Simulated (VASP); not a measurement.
Set up this calculation in VASP 6.6.1, as the native input.

```
Task                   : single point
Functional             : PBE
Dispersion             : D3(BJ)
Potentials or basis    : VASP PAW PBE potentials, release 64 (Pt, S)
Cutoff                 : 400 eV
k mesh                 : 9 × 9 × 1
Occupations            : gaussian, width 0.05 eV
Spin                   : no spin polarisation
Dipole correction      : yes
Further INCAR settings : ALGO = Normal; EDIFF = 1e-06; NBANDS = 31; NELMDL = -8
```

The structure of PtS2 lies in POSCAR:

```
PtS2
1.0
    3.5412332590      0.0000000000      0.0000000000
   -1.7706166295      3.0667979630      0.0000000000
    0.0000000000      0.0000000000     22.4677897728
Pt S
2 4
Direct
    0.0000000000      0.0000000000      0.2555635201
    0.0000000000      1.0000000000      0.5348030425
    0.3333333333      0.6666666667      0.3108403166
    0.6666666667      0.3333333333      0.2002867236
    0.3333333333      1.6666666667      0.5900798390
    0.6666666667      1.3333333333      0.4795262460
```

These files were run (other wordings do the same):

INCAR

```
SYSTEM = PtS2
PREC = Accurate
ENCUT = 400
EDIFF = 1E-6
ISMEAR = 0
SIGMA = 0.05
LREAL = .FALSE.
LASPH = .TRUE.
NELM = 120
ALGO = Normal
ISIF = 2
LWAVE = .FALSE.
LCHARG = .FALSE.
LDIPOL = .TRUE.
IDIPOL = 3
DIPOL = 0.5 0.5 0.395
GGA = PE
IVDW = 12
NBANDS = 31
GGA_COMPAT = .FALSE.
NELMDL = -8
```

KPOINTS

```
Automatic mesh
0
G
  9 9 1
  0 0 0
```

Potentials or basis: VASP PAW PBE potentials, release 64 (Pt, S).

The run is started by

```sh
$ cat potpaw_PBE.64/Pt/POTCAR potpaw_PBE.64/S/POTCAR > POTCAR
$ mpirun -np 1 vasp_std > vasp.out
```

Results of the run:

```
Largest force              : 0.059 eV/Å
Band gap on the k mesh     : 1.61 eV, indirect (least direct gap 1.70 eV)
Dispersion energy per atom : -0.307 eV
```

Caveat: spin-orbit coupling is left out, which moves the levels of the heavy elements.

Wall time 81 s on 1 thread of Intel(R) Xeon(R) Platinum 8488C (Sapphire Rapids) (shared host), peak memory 0.29 GiB.
